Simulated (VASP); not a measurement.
Input of a VASP 6.6.1 run:

The input INCAR:

```
  PREC = Accurate
  ENCUT = 520
  EDIFF = 1E-6
  ISMEAR = 0
  SIGMA = 0.0303
  LREAL = F
  LASPH = T
  NELM = 60
  ALGO = Normal
  ISIF = 2
  LWAVE = F
  LCHARG = F
  GGA = PE
  NBANDS = 65
```

KPOINTS

```
Automatic mesh
0
Gamma
  3 3 3
  0.5 0 0
```

The input POSCAR:

```
Cu4Si2NiSe7
1.0
    6.8155630000      0.1542480000      0.0543070000
    0.2161370000      6.4653710000      0.3923050000
   -0.2058000000     -0.3529750000      6.4464370000
Cu Ni Si Se
4 1 2 7
Direct
    0.3191400000      0.5648460000      0.6156720000
    0.6929000000      0.2216240000      0.7702170000
    0.6424110000      0.5520350000      0.0652340000
    0.4856420000      0.9473500000      0.5125850000
    0.9080940000      0.8597260000      0.9068000000
    0.1653980000      0.2172000000      0.4553820000
    0.7238210000      0.6062040000      0.6138720000
    0.8977940000      0.9381470000      0.4900280000
    0.1945290000      0.8898600000      0.2087880000
    0.5598480000      0.9788900000      0.0904420000
    0.8837080000      0.1968170000      0.1616740000
    0.0175760000      0.4517800000      0.8707990000
    0.9856920000      0.5649080000      0.3146880000
    0.2417780000      0.0928480000      0.8442860000
```

Potentials or basis: VASP PAW PBE potentials, release 64 (Cu, Ni, Si, Se).

Run with:

```console
$ cat potpaw_PBE.64/Cu/POTCAR potpaw_PBE.64/Ni/POTCAR potpaw_PBE.64/Si/POTCAR potpaw_PBE.64/Se/POTCAR > POTCAR
$ mpirun -np 1 vasp_std > vasp.out
```

**Question.** Estimate the pressure.

**Answer.** -1.0 GPa.

**Question.** What does it give for the band gap on the k mesh?

**Answer.** Zero (band 52 reaches 4.90 eV, above the bottom of band 53 at 4.80 eV).

**Question.** What does it give for the largest force?

**Answer.** 2.703 eV/Å.

Stress tensor (GPa, compression positive):
```
-1.84  0.26 -0.39
 0.26 -0.57 -1.83
-0.39 -1.83 -0.50
```

Caveat: the run has no spin polarisation. Spin polarisation is off, so any magnetic state and its effect on volume and gap are missing.

Timing: the PBE single point behind this (14 atoms in its input) needed 6.7 min of wall time on one MPI rank of Intel Xeon Platinum 8488C (Sapphire Rapids). The host was shared with other jobs.
